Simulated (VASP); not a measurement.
A run of VASP 6.6.1 is set up as follows.

INCAR

```
PREC     = Accurate       # precision mode
ENCUT    = 500            # plane-wave cutoff, eV
EDIFF    = 1E-6           # SCF threshold, eV
ISMEAR   = 0              # smearing method
SIGMA    = 0.1            # smearing width, eV
LREAL    = False          # projectors in reciprocal space
LASPH    = True           # aspherical terms in the spheres
NELM     = 120            # most SCF steps
ALGO     = Normal         # electronic algorithm
ISIF     = 2              # what is computed and relaxed
LWAVE    = False          # write WAVECAR
LCHARG   = False          # write CHGCAR
GGA      = PE             # functional
NBANDS   = 21             # bands
GGA_COMPAT= False
```

The input KPOINTS:

```
Automatic mesh
0
Gamma
  12 12 12
```

The input POSCAR:

```
Ge
1.0
    0.0000000000      2.8807917831      2.8807917831
    2.8807917831      0.0000000000      2.8807917831
    2.8807917831      2.8807917831      0.0000000000
Ge
2
Direct
    0.0000000000      0.0000000000      0.0000000000
    0.2500000000      0.2500000000      0.2500000000
```

Potentials or basis: VASP PAW PBE potentials, release 64 (Ge_d).

The run is started by

```sh
$ cat potpaw_PBE.64/Ge_d/POTCAR > POTCAR
$ mpirun -np 1 vasp_std > vasp.out
```

(1) What does it give for the pressure?

(2) Estimate the band gap on the k mesh.

## Answers

(1) -0.1 GPa.

(2) zero (filled and empty bands touch).

Caveat: semilocal functionals underestimate gaps, and a narrow one can read as zero.

Cost: the PBE single point behind this (2 atoms in its input) needed 62 s of wall time on one MPI rank of Intel Xeon (Emerald Rapids). The host was shared with other jobs.
